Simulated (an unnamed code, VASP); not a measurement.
## Two plane-wave programs on AlGa5Sb6

```
Al Ga Sb
1.0
     4.38543    0.00004    0.00000
    -2.19268    3.79799    0.00003
     0.00007   -0.00004   21.65932
Al Ga Sb
1 5 6
Direct
  0.33336 0.66663 0.33325
  0.66652 0.33327 0.16668
  0.66664 0.33323 0.50037
  0.66666 0.33332 0.83345
  0.33339 0.66673 0.00012
  0.33342 0.66682 0.66689
  0.66669 0.33329 0.29141
  0.66675 0.33346 0.62495
  0.66673 0.33339 0.95815
  0.33320 0.66662 0.12476
  0.33331 0.66658 0.45826
  0.33334 0.66667 0.79151
```

Change from the starting cell: cell x1, atoms moved at random (sigma 0.05 Å) and cell strained at random (1.5 %), then relaxed without symmetry.

Alike in both runs: functional PBE; k mesh 6 × 6 × 1; occupations gaussian, width 0.2 eV; no spin polarisation.

The unnamed code relaxed the structure, and its values are those at the end. VASP's run is a single point on that final structure, the one shown.

```csv
,VASP,unnamed code
version,VASP 6.6.1,unnamed code
potentials or method,"VASP PAW PBE potentials, release 64 (Al, Ga_d, Sb)","scalar-relativistic, plane waves, PAW"
plane-wave cutoff (eV),520,420
valence electrons in the cell,98,158
```

|  | VASP | unnamed code | unnamed code less VASP |
| --- | --- | --- | --- |
| gap on the k mesh at the Fermi level (eV) | none | none | - |
| pressure (GPa) | 0.1 | 0.0 | -0.09 |

A gap of «none» marks a metal or a gap that the smearing closes. VASP's potentials hold 98 valence electrons a cell and the unnamed code's 158, so a difference there can come from the potentials and not from the codes.

Neither program's run includes spin-orbit coupling.

Run times:

|  | unnamed code | VASP |
| --- | --- | --- |
| wall time | 112 s | not given |
| run on | 4 threads | 1 core |
| processor | Arm Neoverse V2 | virtual AMD Turin |
| launch command | `dft run input.yaml --threads 4 --pin off --max-ram 8192MiB --backend cpu --events-out ev --progress --plain --runs-dir out` | `mpirun -np 1 vasp_std > vasp.out` |

Each run was timed once on a shared host, so it is rough. The unnamed code's time covers its whole relaxation, of 6 steps. The unnamed code was a development build.
